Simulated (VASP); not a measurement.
The system is C.

```
C
1.0
     0.00000    1.51873    1.51873
     1.51873    0.00000    1.51873
     1.51873    1.51873    0.00000
C
1
Direct
  0.00000 0.00000 0.00000
```

Base run:

| Item | Value |
| --- | --- |
| Program | VASP 6.6.1 |
| Functional | PBEsol |
| Potentials or basis | VASP PAW PBE potentials, release 64 (C) |
| Cutoff | 600 eV |
| k mesh | 24 × 24 × 24 |
| Occupations | tetrahedron |
| Spin | no spin polarisation |

Its results: band gap on the k mesh zero (bands 2 and 3 overlap by 12.11 eV); pressure 1.1 GPa.

**Question.** The run is repeated on the same cell with these changes: occupations from tetrahedron to fermi-dirac, width 0.08 eV. What comes out?

**Answer.** Band gap on the k mesh zero (bands 2 and 3 overlap by 12.11 eV); pressure 0.1 GPa.

Caveats: the PAW data sets were made with another functional, which shifts forces and pressure a little; tetrahedron occupations give inexact forces and stress in metals (at least some runs).

Timing: of two timed runs behind this (PBEsol single point), the shorter took 9.5 s of wall time and the longer 10 s, on one MPI rank of Intel Xeon 8481C. Launch command: `mpirun -np 1 vasp_std > vasp.out`. The hosts were shared with other jobs.
